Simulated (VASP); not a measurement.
# BeSe (F-43m) in VASP: notebook, part 2 of 2

VASP 6.6.1.

### Step 3. Single point, PBE+D4

This run uses another cell than the first one, of 16.81 Å³/atom.

The input, INCAR:

```
PREC = Accurate
ENCUT = 600
EDIFF = 1E-6
ISMEAR = 0
SIGMA = 0.05
LREAL = False
LASPH = True
NELM = 120
ALGO = Normal
ISIF = 2
LWAVE = False
LCHARG = False
GGA = PE
IVDW = 13
NBANDS = 11
GGA_COMPAT = False
```

The input, KPOINTS:

```
regular mesh
0
Gamma
  6 6 6
```

The input, POSCAR:

```
BeSe
1.0
    0.0000000000      2.5617659519      2.5617659519
    2.5617659519      0.0000000000      2.5617659519
    2.5617659519      2.5617659519      0.0000000000
Be Se
1 1
Direct
    0.0000000000      0.0000000000      0.0000000000
    0.7500000000      0.7500000000      0.7500000000
```

Potentials or basis: VASP PAW PBE potentials, release 64 (Be, Se).

Started as:

```
$ cat potpaw_PBE.64/Be/POTCAR potpaw_PBE.64/Se/POTCAR > POTCAR
$ mpirun -np 1 vasp_std > vasp.out
```

OUTCAR:

```text
PREC = Accurate
   ENCUT = 600
   EDIFF = 1E-6
   ISMEAR = 0
   LREAL = False
   LASPH = True
   NELM = 120
   ISIF = 2
   GGA = PE
   IVDW = 13

 ion  position               nearest neighbor table
   1  0.000  0.000  0.000-   2 2.22   2 2.22   2 2.22   2 2.22
   2  0.750  0.750  0.750-   1 2.22   1 2.22   1 2.22   1 2.22

  LATTYP: Found a face centered cubic cell.
 ALAT       =     5.1235319038

  Lattice vectors:

 A1 = (   0.0000000000,   2.5617659519,   2.5617659519)
 A2 = (   2.5617659519,   0.0000000000,   2.5617659519)
 A3 = (   2.5617659519,   2.5617659519,   0.0000000000)

Analysis of symmetry for initial positions (statically):
=====================================================================
 Subroutine PRICEL returns:
 Original cell was already a primitive cell.

 Routine SETGRP: Setting up the symmetry group for a
 face centered cubic supercell.

 Subroutine GETGRP returns: Found 24 space group operations
 (whereof 24 operations were pure point group operations)
 out of a pool of 48 trial point group operations.

The static configuration has the point symmetry T_d .

Analysis of symmetry for dynamics (positions and initial velocities):
=====================================================================
 Subroutine PRICEL returns:
 Original cell was already a primitive cell.

 Routine SETGRP: Setting up the symmetry group for a
 face centered cubic supercell.

 Subroutine GETGRP returns: Found 24 space group operations
 (whereof 24 operations were pure point group operations)
 out of a pool of 48 trial point group operations.

The dynamic configuration has the point symmetry T_d .

 Subroutine INISYM returns: Found 24 space group operations
 (whereof 24 operations are pure point group operations),
 and found     1 'primitive' translations

----------------------------------------------------------------------------------------

[... 110 lines left out ...]
   AEXX    =    0.0000 exact exchange contribution
   IVDW    =    13    specifies the selected vdW correction
   LEPSILON=     F    determine dielectric tensor
   LRPA    =     F    only Hartree local field effects (RPA)
 non-spin polarized calculation
 Gauss-broadening in eV      SIGMA  =   0.05
  energy-cutoff  :      600.00
  volume of cell :       33.62
 maximum number of plane-waves:      1139
 NGX is ok and might be reduce to    30

 number of electron       8.0000000 magnetization

 Free energy of the ion-electron system (eV)
  ---------------------------------------------------
  ext. energy  EPLUGINS =         0.00000000
  ---------------------------------------------------
  free energy    TOTEN  =        -8.84553287 eV

  energy without entropy =       -8.84553287  energy(sigma->0) =       -8.84553287

 E-fermi :   3.7849     XC(G=0):  -9.4785

 val. band max:        3.4760528790   @ k =   0.0000   0.0000   0.0000
 cond. band min:       6.0698659054   @ k =   0.5000   0.5000   0.0000
 fundamental gap:      2.5938130264
 Fermi energy:         3.7848532936

 k-point     1 :       0.0000    0.0000    0.0000
  band No.  band energies     occupation
      1     -10.4018      2.00000
      2       3.4761      2.00000
      3       3.4761      2.00000
      4       3.4761      2.00000
      5       7.9309      0.00000
      6       8.4815      0.00000
      7       8.4815      0.00000
      8       8.4815      0.00000
      9      15.5674      0.00000
     10      16.0240      0.00000
     11      16.0240      0.00000
[... 197 lines left out ...]
 k-point    16 :      -0.3333    0.5000    0.1667
  band No.  band energies     occupation
      1      -8.5275      2.00000
      2      -1.2688      2.00000
      3      -0.0015      2.00000
      4       0.2645      2.00000
      5       8.0782      0.00000
      6       9.4183      0.00000
      7      12.4506      0.00000
      8      13.1671      0.00000
      9      17.0502      0.00000
     10      17.2063      0.00000
     11      19.5723      0.00000

------------------------ aborting loop because EDIFF is reached ----------------------------------------

  DFT-D4 for vdW energy calculation

  Edisp (eV):   -0.55831

  FORCE on cell =-STRESS in cart. coord.  units (eV):
  Direction    XX          YY          ZZ          XY          YZ          ZX
  --------------------------------------------------------------------------------------
  -------------------------------------------------------------------------------------
  Total       0.04965     0.04965     0.04965    -0.00000    -0.00000    -0.00000
  in kB       2.36568     2.36568     2.36568    -0.00000    -0.00000    -0.00000
  external pressure =        2.37 kB  Pullay stress =        0.00 kB

 VOLUME and BASIS-vectors are now :
 -----------------------------------------------------------------------------
  energy-cutoff  :      600.00
  volume of cell :       33.62
      direct lattice vectors                 reciprocal lattice vectors
     0.000000000  2.561765952  2.561765952    -0.195177861  0.195177861  0.195177861
     2.561765952  0.000000000  2.561765952     0.195177861 -0.195177861  0.195177861
     2.561765952  2.561765952  0.000000000     0.195177861  0.195177861 -0.195177861

 POSITION                                       TOTAL-FORCE (eV/Angst)
 -----------------------------------------------------------------------------------
      0.00000      0.00000      0.00000         0.000000      0.000000      0.000000
      3.84265      3.84265      3.84265        -0.000000     -0.000000     -0.000000
 -----------------------------------------------------------------------------------
    total drift:                               -0.000000     -0.000000     -0.000000

  FREE ENERGIE OF THE ION-ELECTRON SYSTEM (eV)
  ---------------------------------------------------
  free  energy   TOTEN  =        -9.4038461764 eV

  energy  without entropy=       -9.4038461764  energy(sigma->0) =       -9.40384618
```

stdout:

```text
POSCAR found type information on POSCAR BeSe
 POSCAR found :  2 types and       2 ions
 scaLAPACK will be used
 LDA part: xc-table for (Slater+PW92), standard interpolation
 POSCAR, INCAR and KPOINTS ok, starting setup
 FFT: planning ... GRIDC
 FFT: planning ... GRID_SOFT
 FFT: planning ... GRID
 WAVECAR not read
 entering main loop
```

Run time: 17 s. Hardware: 1 thread of Intel Xeon 8259CL, shared host; peak memory 0.17 GiB.

Results:

| Property | Result |
| --- | --- |
| Free energy | -9.4038 eV |
| Pressure | 0.2 GPa |
| Band gap on the k mesh | 2.59 eV (least direct gap 4.45 eV) |
| Dispersion energy per atom | -0.279 eV |

Levels at points of the mesh, in eV from the valence-band top:
```
           k point  band 1  band 2  band 3  band 4  band 5  band 6  band 7  band 8
(0.00, 0.00, 0.00)  -13.88    0.00    0.00    0.00    4.45    5.01    5.01    5.01
(0.50, 0.00, 0.00)  -12.50   -5.79   -1.09   -1.09    4.37    5.97    5.97   10.04
(0.50, 0.50, 0.00)  -12.03   -5.14   -2.70   -2.70    2.59    4.19   11.81   11.81
```

A k mesh can miss the band edges. A hybrid or GW would open this gap; PBE tends to underestimate it.

### Step 4. Single point, r2SCAN+rVV10

This run uses another cell than the first one, of 17.06 Å³/atom.

The input, POSCAR:

```
BeSe
1.0
    0.0000000000      2.5742806567      2.5742806567
    2.5742806567      0.0000000000      2.5742806567
    2.5742806567      2.5742806567      0.0000000000
Be Se
1 1
Direct
    0.0000000000      0.0000000000      0.0000000000
    0.7500000000      0.7500000000      0.7500000000
```

The input, INCAR.step1:

```
  PREC = Accurate
  ENCUT = 660
  ISMEAR = 0
  SIGMA = 0.05
  LREAL = F
  LASPH = T
  NELM = 120
  NBANDS = 11
  GGA = PE
  ALGO = Normal
  EDIFF = 1E-5
  LWAVE = T
  LCHARG = F
  GGA_COMPAT = F
```

The input, INCAR.step2:

```
  PREC = Accurate
  ENCUT = 660
  EDIFF = 1E-6
  ISMEAR = 0
  SIGMA = 0.05
  LREAL = F
  LASPH = T
  NELM = 120
  ALGO = Normal
  ISIF = 2
  LWAVE = F
  LCHARG = T
  METAGGA = R2SCAN
  LMIXTAU = T
  LUSE_VDW = T
  IVDW_NL = 2
  BPARAM = 11.95
  CPARAM = 0.0093
  LELF = T
  LVHAR = T
  NBANDS = 11
  ISTART = 1
  GGA_COMPAT = F
```

The input, KPOINTS:

```
Automatic mesh
0
Gamma
  6 6 6
```

Started as:

```
$ cat potpaw_PBE.64/Be/POTCAR potpaw_PBE.64/Se/POTCAR > POTCAR
$ cp INCAR.step1 INCAR
$ mpirun -np 1 vasp_std > vasp.out
$ cp INCAR.step2 INCAR
$ mpirun -np 1 vasp_std > vasp.out
```

Wall time 2.2 min (1 thread of Intel Xeon 8259CL, shared host); peak memory 0.31 GiB.

Results (log left out):

* Free energy: -20.3837 eV
* Pressure: 0.4 GPa
* Band gap on the k mesh: 3.05 eV (least direct gap 5.05 eV)

Levels at points of the mesh, in eV from the valence-band top:
```tsv
k point	band 1	band 2	band 3	band 4	band 5	band 6	band 7	band 8	band 9
(0.00, 0.00, 0.00)	-14.32	0.00	0.00	0.00	5.05	5.58	5.58	5.58	12.90
(0.50, 0.00, 0.00)	-12.91	-5.87	-1.09	-1.09	4.91	6.53	6.53	10.72	14.45
(0.50, 0.50, 0.00)	-12.42	-5.24	-2.72	-2.72	3.05	4.64	12.73	12.73	15.68
```

Caveat: the PAW data sets were made with another functional, which shifts forces and pressure a little.

### Step 5. Relaxation of cell and atoms, RPBE

This run uses another cell than the first one, of 16.29 Å³/atom.

The input, INCAR:

```
SYSTEM = BeSe
PREC = Accurate ; ENCUT = 600
EDIFF = 1E-7 ; ISMEAR = 0
SIGMA = 0.05 ; LREAL = .False.
LASPH = .True. ; NELM = 120
ALGO = Normal ; ISIF = 3
LWAVE = .False. ; LCHARG = .False.
GGA = RP ; IBRION = 2
NSW = 80 ; EDIFFG = -0.03
GGA_COMPAT = .False. ; NELMIN = 4
```

The input, KPOINTS:

```
regular mesh
0
Gamma
  6 6 6
  0 0 0
```

The input, POSCAR:

```
BeSe
1.0
    0.0000000000      2.5350000000      2.5350000000
    2.5350000000      0.0000000000      2.5350000000
    2.5350000000      2.5350000000      0.0000000000
Be Se
1 1
Direct
    0.0000000000      0.0000000000      0.0000000000
    0.7500000000      0.7500000000      0.7500000000
```

Started as:

```
$ cat potpaw_PBE.64/Be/POTCAR potpaw_PBE.64/Se/POTCAR > POTCAR
$ mpirun -np 1 vasp_std > vasp.out
```

It took 41 s on 1 thread of Intel Xeon 8259CL, shared host; peak memory 0.17 GiB.

The run converged. Its results:

```yaml
Free_energy: -8.2644 eV
Relaxed_volume: 17.85 Å³/atom
Relaxed_cell: a = 3.696 Å, b = 3.696 Å, c = 3.696 Å, α = 60.00°, β = 60.00°, γ = 60.00°
Space_group_after_relaxing_to_0.1_Å: F-43m (No. 216)
Energy_gained_by_relaxing: 35.2 meV/atom
Ionic_steps: 3
Pressure_after_relaxing: 0.0 GPa
Band_gap_on_the_k_mesh: 2.84 eV (least direct gap 4.15 eV)
```

The path:
```csv
step,energy change (eV),largest force (eV/Å),pressure (GPa),volume (Å³)
1,0.0000,0.0000,7.77,32.58
2,-0.0673,0.0000,-1.37,36.45
3,-0.0705,0.0000,0.03,35.70
```

Final structure:
```
CELL_PARAMETERS angstrom
0.00000 2.61356 2.61356
2.61356 0.00000 2.61356
2.61356 2.61356 0.00000
ATOMIC_POSITIONS crystal
Be 0.00000 0.00000 0.00000
Se 0.75000 0.75000 0.75000
```

Levels at points of the mesh, in eV from the valence-band top:
```csv
k point,band 1,band 2,band 3,band 4,band 5,band 6,band 7,band 8
"(0.00, 0.00, 0.00)",-13.47,0.00,0.00,0.00,4.15,5.06,5.06,5.06
"(0.50, 0.00, 0.00)",-12.24,-5.38,-1.00,-1.00,4.24,6.00,6.00,10.04
"(0.50, 0.50, 0.00)",-11.82,-4.82,-2.48,-2.48,2.84,4.28,11.40,11.40
```

Caveat: the PAW data sets were made with another functional, which shifts forces and pressure a little.

### Step 6. Overview

| task | level | cell | cutoff (eV) | gap on the mesh (eV) | pressure (GPa) |
| --- | --- | --- | --- | --- | --- |
| single point | RPBE | a = 3.694 Å, angles 60.0°, 2 atoms | 600 | 2.83 | 0.1 |
| single point | PBE+D4 | a = 3.623 Å, angles 60.0°, 2 atoms | 600 | 2.59 | 0.2 |
| single point | r2SCAN+rVV10 | a = 3.641 Å, angles 60.0°, 2 atoms | 660 | 3.05 | 0.4 |
| relaxation of cell and atoms | RPBE | relaxed from a = 3.585 Å, angles 60.0°, 2 atoms | 600 | 2.84 | 0.0 |

Alike in all rows: potentials or basis VASP PAW PBE potentials, release 64 (Be, Se); no spin polarisation; k mesh 6 × 6 × 6; smearing gaussian 0.05 eV.

Caveats: the PAW data sets were made with another functional, which shifts forces and pressure a little (at least some runs).

Total energies depend on the potentials used, so only differences within one code and one set of settings carry meaning.
